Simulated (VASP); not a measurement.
A run of VASP 6.6.1 is set up as follows.

File POSCAR:

```
Al14CN16
1.0
    6.2595139128      0.0000000578      0.0000000000
   -3.1297570064      5.4208980350      0.0000000000
    0.0000000000      0.0000000000     10.0348065929
C N Al
1 16 14
Direct
    0.3820590877      0.1184474868      0.2681373472
    0.3611467859      0.1395706895      0.3971626186
    0.1338197546      0.3661381491      0.1784936322
    0.3237135400      0.1755402055      0.9388632874
    0.1619912390      0.3380394387      0.7015805375
    0.3545820366      0.6899725264      0.4406235235
    0.2110800534      0.8875947992      0.1987671726
    0.3318603058      0.6816423146      0.9367591993
    0.1662993504      0.8412885684      0.6849532496
    0.8099750841      0.1455241639      0.4404535057
    0.6122765286      0.2894014106      0.1986357126
    0.8177346464      0.1674855932      0.9368571072
    0.6590006694      0.3338559532      0.6850035909
    0.8364276776      0.6642018235      0.4382074379
    0.6711434219      0.8288023962      0.1871803041
    0.8331194295      0.6661966131      0.9473325265
    0.6685711909      0.8316372849      0.6943655677
    0.3256057596      0.1744495321      0.7471288133
    0.1547838612      0.3447261784      0.9974717366
    0.3398339657      0.6594803699      0.2576328163
    0.1691706108      0.8269411916      0.4946475194
    0.3298961843      0.6695650167      0.7444269386
    0.1756411529      0.8495815813      1.0035788130
    0.8401765754      0.1602791793      0.2574714013
    0.6738046175      0.3313666093      0.4946787514
    0.8304845210      0.1701854574      0.7445214215
    0.6497428245      0.3239457014      1.0034996641
    0.8326352761      0.6676730463      0.2531916045
    0.6705414139      0.8299106414      0.5044181884
    0.8331428361      0.6670079357      0.7515604953
    0.6633090999      0.8362833788      0.9985174954
```

Contents of INCAR.step1:

```
SYSTEM = Al14CN16
PREC     = Accurate       ! precision mode
ENCUT    = 520            ! plane-wave cutoff, eV
ISMEAR   = -1             ! smearing method
SIGMA    = 0.01           ! smearing width, eV
LREAL    = Auto         
LASPH    = .TRUE.         ! aspherical terms in the spheres
NELM     = 200            ! most SCF steps
ALGO     = Normal         ! electronic algorithm
ISIF     = 2              ! what is computed and relaxed
LWAVE    = .TRUE.         ! write WAVECAR
LCHARG   = .FALSE.        ! write CHGCAR
ISPIN    = 2              ! spin polarisation
MAGMOM   = -0.01 0.01 0.01 0.01 0.2 0.3 0 0.01 0 0.28 0 0.01 0 0 0 0 0 0 0 0 0 0 0 0 0 0 0 0 0 0 0 ! initial moments
LORBIT   = 11             ! projections on sites
NUPDOWN  = 1.0            ! fixed moment
GGA      = PE             ! functional
EDIFF    = 1E-5           ! SCF threshold, eV
NELECT   = 127.0        
NBANDS   = 88             ! bands
GGA_COMPAT= .FALSE.      
ISYM     = -1
```

Contents of INCAR.step2:

```
SYSTEM = Al14CN16
PREC     = Accurate       ! precision mode
ENCUT    = 520            ! plane-wave cutoff, eV
EDIFF    = 1E-8           ! SCF threshold, eV
ISMEAR   = -1             ! smearing method
SIGMA    = 0.01           ! smearing width, eV
LREAL    = Auto         
LASPH    = .TRUE.         ! aspherical terms in the spheres
NELM     = 200            ! most SCF steps
ALGO     = Normal         ! electronic algorithm
ISIF     = 2              ! what is computed and relaxed
LWAVE    = .FALSE.        ! write WAVECAR
LCHARG   = .FALSE.        ! write CHGCAR
ISPIN    = 2              ! spin polarisation
MAGMOM   = -0.01 0.01 0.01 0.01 0.2 0.3 0 0.01 0 0.28 0 0.01 0 0 0 0 0 0 0 0 0 0 0 0 0 0 0 0 0 0 0 ! initial moments
LORBIT   = 11             ! projections on sites
NUPDOWN  = 1.0            ! fixed moment
GGA      = PE             ! functional
LHFCALC  = .TRUE.         ! exact exchange
HFSCREEN = 0.2079         ! screening, 1/A
PRECFOCK = Fast         
LEFG     = .TRUE.       
ISTART   = 1            
NELECT   = 127.0        
NBANDS   = 88             ! bands
GGA_COMPAT= .FALSE.      
ISYM     = -1
```

File KPOINTS:

```
explicit points
1
Reciprocal
  0.25000000   0.25000000   0.25000000 1
```

Potentials or basis: VASP PAW PBE potentials, release 64 (C, N, Al).

Launch:

```bash
$ cat potpaw_PBE.64/C/POTCAR potpaw_PBE.64/N/POTCAR potpaw_PBE.64/Al/POTCAR > POTCAR
$ cp INCAR.step1 INCAR
$ mpirun -np 1 vasp_std > vasp.out
$ cp INCAR.step2 INCAR
$ mpirun -np 1 vasp_std > vasp.out
```

Question: Predict the largest force.

Answer: 0.502 eV/Å.

Forces in eV/Å, atoms in the order of the input:
```
C    0.099 -0.045  0.234
N    0.150 -0.099 -0.468
N   -0.099  0.064  0.062
N    0.079 -0.041  0.078
N   -0.001  0.000  0.084
N    0.101  0.240 -0.099
N    0.059  0.062  0.129
N   -0.016  0.049  0.105
N    0.037 -0.039 -0.052
N   -0.189 -0.219 -0.108
N   -0.048 -0.077  0.119
N   -0.048  0.000  0.105
N    0.043 -0.011 -0.053
N    0.052 -0.023 -0.104
N    0.022 -0.023  0.081
N   -0.011  0.007  0.050
N   -0.010  0.003 -0.088
Al  -0.198  0.115 -0.023
Al   0.007  0.004 -0.053
Al   0.028 -0.031 -0.181
Al  -0.076  0.065  0.112
Al  -0.006 -0.202  0.061
Al   0.046  0.064 -0.103
Al   0.043 -0.018 -0.127
Al  -0.070  0.010  0.095
Al   0.173  0.105  0.048
Al  -0.027 -0.071 -0.095
Al  -0.134  0.080  0.091
Al   0.058  0.003  0.153
Al  -0.022  0.010 -0.025
Al  -0.042  0.016 -0.029
```

Caveat: the cell carries a net charge on a neutralising background, which shifts energy and pressure; without QUAD_EFG the Cq values of the log hold for a quadrupole moment of 1 mb, not for the nuclei; the PAW data sets were made with another functional, which shifts forces and pressure a little; the total moment is fixed, so each spin has its own Fermi level and the state may be an excited one.

Timing: the VASP run behind this (31 atoms in its input) took 14 min of wall time on one MPI rank of Intel Xeon Platinum 8124M (Skylake/Cascade Lake). The host was shared with other jobs, which can slow a run.
